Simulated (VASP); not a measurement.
# Mo (Im-3m) in VASP: single point with PBE

Aim: the single point of Mo with PBE.

Program: VASP 6.6.1. These are calculated values, not measurements. Logs are shortened: lines on timing, memory, paths and dates and some standing lists are left out, and cuts for length are marked.

### Step 1. The cell of the first run

The structure is cubic, space group Im-3m (No. 229). Conventional cell: a = 3.160 Å, b = 3.160 Å, c = 3.160 Å, α = 90.00°, β = 90.00°, γ = 90.00°. Mo (site symmetry m-3m) has 14 Mo at 2.74 to 3.16 Å within 3.6 Å.

### Step 2. Single point, PBE

File INCAR:

```
ALGO = Normal
EDIFF = 1E-6
ENCUT = 500
GGA = PE
GGA_COMPAT = False
ISIF = 2
ISMEAR = 0
LASPH = True
LCHARG = True
LELF = True
LREAL = False
LVHAR = True
LWAVE = False
NBANDS = 13
NELM = 120
PREC = Accurate
SIGMA = 0.1
```

File KPOINTS:

```
k-points
0
Gamma
  18 18 18
```

File POSCAR:

```
Mo
1.0
   -1.5802449990      1.5802449990      1.5802449990
    1.5802449990     -1.5802449990      1.5802449990
    1.5802449990      1.5802449990     -1.5802449990
Mo
1
Direct
    0.0000000000      0.0000000000      0.0000000000
```

Potentials or basis: VASP PAW PBE potentials, release 64 (Mo_sv).

Run with:

```
$ cat potpaw_PBE.64/Mo_sv/POTCAR > POTCAR
$ mpirun -np 1 vasp_std > vasp.out
```

OUTCAR:

```text
EDIFF = 1E-6
   ENCUT = 500
   GGA = PE
   ISIF = 2
   ISMEAR = 0
   LASPH = True
   LREAL = False
   NELM = 120
   PREC = Accurate

 ion  position               nearest neighbor table
   1  0.000  0.000  0.000-

  LATTYP: Found a body centered cubic cell.
 ALAT       =     3.1604899980

  Lattice vectors:

 A1 = (  -1.5802449990,   1.5802449990,   1.5802449990)
 A2 = (   1.5802449990,  -1.5802449990,   1.5802449990)
 A3 = (   1.5802449990,   1.5802449990,  -1.5802449990)

Analysis of symmetry for initial positions (statically):
=====================================================================
 Subroutine PRICEL returns:
 Original cell was already a primitive cell.

 Routine SETGRP: Setting up the symmetry group for a
 body centered cubic supercell.

 Subroutine GETGRP returns: Found 48 space group operations
 (whereof 48 operations were pure point group operations)
 out of a pool of 48 trial point group operations.

The static configuration has the point symmetry O_h .

Analysis of symmetry for dynamics (positions and initial velocities):
=====================================================================
 Subroutine PRICEL returns:
 Original cell was already a primitive cell.

 Routine SETGRP: Setting up the symmetry group for a
 body centered cubic supercell.

 Subroutine GETGRP returns: Found 48 space group operations
 (whereof 48 operations were pure point group operations)
 out of a pool of 48 trial point group operations.

The dynamic configuration has the point symmetry O_h .

 Subroutine INISYM returns: Found 48 space group operations
 (whereof 48 operations are pure point group operations),
 and found     1 'primitive' translations

----------------------------------------------------------------------------------------

                                     Primitive cell

  volume of cell :      15.7846

  direct lattice vectors                    reciprocal lattice vectors
    -1.580244999  1.580244999  1.580244999     0.000000000  0.316406633  0.316406633
     1.580244999 -1.580244999  1.580244999     0.316406633  0.000000000  0.316406633
     1.580244999  1.580244999 -1.580244999     0.316406633  0.316406633  0.000000000

  length of vectors
     2.737064627  2.737064627  2.737064627     0.447466552  0.447466552  0.447466552

  position of ions in fractional coordinates (direct lattice)
     0.000000000  0.000000000  0.000000000

  ion indices of the primitive-cell ions
   primitive index   ion index
                 1           1

----------------------------------------------------------------------------------------

 KPOINTS: k-points

Automatic generation of k-mesh.
 Grid dimensions read from file:
 generate k-points for:   18   18   18

 Generating k-lattice:

  Cartesian coordinates                     Fractional coordinates (reciprocal lattice)
     0.000000000  0.017578146  0.017578146     0.055555556  0.000000000  0.000000000
     0.017578146  0.000000000  0.017578146     0.000000000  0.055555556  0.000000000
     0.017578146  0.017578146  0.000000000     0.000000000  0.000000000  0.055555556

  Length of vectors
     0.024859253  0.024859253  0.024859253

  Shift w.r.t. Gamma in fractional coordinates (k-lattice)
     0.000000000  0.000000000  0.000000000

 Subroutine IBZKPT returns following result:
 ===========================================

 Found    195 irreducible k-points:

 Following reciprocal coordinates:
            Coordinates               Weight
  0.000000  0.000000  0.000000      1.000000
  0.055556  0.000000  0.000000     12.000000
  0.111111  0.000000  0.000000     12.000000
  0.166667  0.000000  0.000000     12.000000
  0.222222  0.000000  0.000000     12.000000
  0.277778  0.000000  0.000000     12.000000
[... 16 lines left out ...]
  0.333333  0.111111  0.000000     48.000000
  0.388889  0.111111  0.000000     48.000000
 [... further k-points ...]
   k-points           NKPTS =    195   k-points in BZ     NKDIM =    195   number of bands    NBANDS=     13
   number of dos      NEDOS =    301   number of ions     NIONS =      1
   total plane-waves  NPLWV =   8000
   dimension x,y,z NGX =    20 NGY =   20 NGZ =   20
   dimension x,y,z NGXF=    40 NGYF=   40 NGZF=   40
   ions per type =               1
   NGX,Y,Z   is equivalent  to a cutoff of  12.15, 12.15, 12.15 a.u.
   NGXF,Y,Z  is equivalent  to a cutoff of  24.30, 24.30, 24.30 a.u.
 SYSTEM =  unknown system
   PREC   = accura    normal or accurate (medium, high low for compatibility)
   ISTART =      0    job   : 0-new  1-cont  2-samecut
   ICHARG =      2    charge: 1-file 2-atom 10-const
   ISPIN  =      1    spin polarized calculation?
   LNONCOLLINEAR =      F non collinear calculations
   LSORBIT =      F    spin-orbit coupling
   LASPH  =      T    aspherical Exc in radial PAW
   ENCUT  =  500.0 eV  36.75 Ry    6.06 a.u.   4.99  4.99  4.99*2*pi/ulx,y,z
   NELM   =    120;   NELMIN=  2; NELMDL= -5     # of ELM steps
   EDIFF  = 0.1E-05   stopping-criterion for ELM
   LREAL  =      F    real-space projection
   EDIFFG = 0.1E-04   stopping-criterion for IOM
   NSW    =      0    number of steps for IOM
   IBRION =     -1    ionic relax: 0-MD 1-quasi-New 2-CG
   NFREE  =      0    steps in history (QN), initial steepest desc. (CG)
   ISIF   =      2    stress and relaxation
   ISYM   =      2    0-nonsym 1-usesym 2-fastsym
   POTIM  = 0.5000    time-step for ionic-motion
   TEBEG  =    0.0;   TEEND  =   0.0 temperature during run
   PSTRESS=    0.0 pullay stress
   NELECT =      14.0000    total number of electrons
   NUPDOWN=      -1.0000    fix difference up-down
   EMIN   =  10.00;   EMAX   =-10.00  energy-range for DOS
   EFERMI =   0.00;   METHOD = LEGACY
   ISMEAR =     0;   SIGMA  =   0.10  broadening in eV -4-tet -1-fermi 0-gaus
   EFERMI_NEDOS =   21; number of points for ismear=-14 and -15
   IALGO  =     38    algorithm
   IMIX   =      4    mixing-type and parameters
     AMIX     =   0.40;   BMIX     =  1.00
     AMIX_MAG =   1.60;   BMIX_MAG =  1.00
  volume/ion in A,a.u.               =      15.78       106.52
  Fermi-wavevector in a.u.,A,eV,Ry     =   1.572919  2.972386 33.661833  2.474075
  Thomas-Fermi vector in A             =   2.674281
   LORBIT       =      0    0 simple, 1 ext, 2 COOP (PROOUT), +10 PAW based schemes
   GGA     = PE    functional components
   LHFCALC =     F    Hartree Fock is set to
   AEXX    =    0.0000 exact exchange contribution
   IVDW    =     0    specifies the selected vdW correction
   LEPSILON=     F    determine dielectric tensor
   LRPA    =     F    only Hartree local field effects (RPA)
 non-spin polarized calculation
 Gauss-broadening in eV      SIGMA  =   0.10
  energy-cutoff  :      500.00
  volume of cell :       15.78
 maximum number of plane-waves:       418
   NGX =  9   NGY =  9   NGZ =  9

 number of electron      14.0000004 magnetization

 Free energy of the ion-electron system (eV)
  ---------------------------------------------------
  ext. energy  EPLUGINS =         0.00000000
  ---------------------------------------------------
  free energy    TOTEN  =       -10.93494888 eV

  energy without entropy =      -10.93229618  energy(sigma->0) =      -10.93362253

 E-fermi :  12.4549     XC(G=0): -13.3357

 val. band max:       12.4352802329   @ k =   0.3889   0.1111   0.0000
 cond. band min:      12.4586636211   @ k =  -0.3889   0.4444   0.2778
 fundamental gap:      0.0233833883
 Fermi energy:        12.4549012303

 k-point     1 :       0.0000    0.0000    0.0000
  band No.  band energies     occupation
      1     -48.8424      2.00000
      2     -22.1308      2.00000
      3     -22.1308      2.00000
      4     -22.1308      2.00000
      5       5.2339      2.00000
      6      11.0920      2.00000
      7      11.0920      2.00000
      8      11.0920      2.00000
      9      14.0818      0.00000
     10      14.0818      0.00000
     11      27.2545      0.00000
     12      27.2545      0.00000
     13      27.2545      0.00000

 k-point     2 :       0.0556    0.0000    0.0000
  band No.  band energies     occupation
      1     -48.8349      2.00000
      2     -22.1746      2.00000
      3     -22.1444      2.00000
      4     -22.1311      2.00000
      5       5.3696      2.00000
      6      11.0156      2.00000
      7      11.0799      2.00000
      8      11.2186      2.00000
      9      13.9680      0.00000
     10      14.0837      0.00000
     11      27.3564      0.00000
     12      27.4828      0.00000
     13      27.5207      0.00000

 k-point     3 :       0.1111    0.0000    0.0000
  band No.  band energies     occupation
      1     -48.8132      2.00000
      2     -22.2997      2.00000
      3     -22.1832      2.00000
      4     -22.1320      2.00000
      5       5.7574      2.00000
      6      10.8032      2.00000
      7      11.0263      2.00000
      8      11.5932      2.00000
      9      13.7167      0.00000
     10      14.0946      0.00000
     11      27.5989      0.00000
     12      28.1482      0.00000
     13      28.1802      0.00000
[... 305 lines left out ...]
 k-point    23 :       0.3333    0.1111    0.0000
  band No.  band energies     occupation
      1     -48.6091      2.00000
      2     -23.3097      2.00000
      3     -22.5566      2.00000
      4     -22.1987      2.00000
      5       7.7115      2.00000
      6       9.3621      2.00000
      7      11.8095      2.00000
      8      13.8626      0.00000
      9      14.8536      0.00000
     10      16.8908      0.00000
     11      24.9980      0.00000
     12      25.8347      0.00000
     13      30.2205      0.00000

 k-point    24 :       0.3889    0.1111    0.0000
  band No.  band energies     occupation
      1     -48.5879      2.00000
      2     -23.4040      2.00000
      3     -22.6019      2.00000
      4     -22.2006      2.00000
      5       7.5796      2.00000
      6       9.2364      2.00000
      7      12.4353      1.21859
      8      13.9819      0.00000
      9      15.1004      0.00000
     10      17.7562      0.00000
     11      24.0205      0.00000
     12      25.1817      0.00000
     13      29.3143      0.00000

 [... further k-points ...]

------------------------ aborting loop because EDIFF is reached ----------------------------------------

  FORCE on cell =-STRESS in cart. coord.  units (eV):
  Direction    XX          YY          ZZ          XY          YZ          ZX
  --------------------------------------------------------------------------------------
  -------------------------------------------------------------------------------------
  Total        0.0513699      0.0513699      0.0513699     -0.0000000     -0.0000000      0.0000000
  in kB        5.2141850      5.2141850      5.2141850     -0.0000000     -0.0000000      0.0000000
  external PRESSURE =       5.2141850 kB  Pullay stress =       0.0000000 kB

 VOLUME and BASIS-vectors are now :
 -----------------------------------------------------------------------------
  energy-cutoff  :      500.00
  volume of cell :       15.78
      direct lattice vectors                 reciprocal lattice vectors
    -1.580244999  1.580244999  1.580244999     0.000000000  0.316406633  0.316406633
     1.580244999 -1.580244999  1.580244999     0.316406633  0.000000000  0.316406633
     1.580244999  1.580244999 -1.580244999     0.316406633  0.316406633  0.000000000

 POSITION                                       TOTAL-FORCE (eV/Angst)
 -----------------------------------------------------------------------------------
      0.00000      0.00000      0.00000         0.000000      0.000000      0.000000
 -----------------------------------------------------------------------------------
    total drift:                                0.000000      0.000000      0.000000

  FREE ENERGIE OF THE ION-ELECTRON SYSTEM (eV)
  ---------------------------------------------------
  free  energy   TOTEN  =       -10.9349488800 eV

  energy  without entropy=      -10.9322961829  energy(sigma->0) =      -10.93362253
```

Run time: 28 s. Hardware: 1 thread of Intel Xeon 8481C, shared host; peak memory 0.15 GiB.

Results:

| Quantity | Value |
| --- | --- |
| Free energy | -10.9349 eV |
| Pressure | 0.5 GPa |
| Band gap on the k mesh | zero (bands 7 and 8 overlap by 5.27 eV) |

Levels at points of the mesh, in eV from the Fermi level:
```csv
k point,band 5,band 6,band 7,band 8,band 9,band 10
"(0.00, 0.00, 0.00)",-7.22,-1.36,-1.36,-1.36,1.63,1.63
"(0.50, 0.00, 0.00)",-5.28,-3.37,1.57,1.65,2.27,4.66
"(0.50, 0.50, 0.50)",-5.38,-5.38,3.91,3.91,3.91,8.97
```

The gap in the log of VASP goes by the Fermi energy; the results here count the filled bands.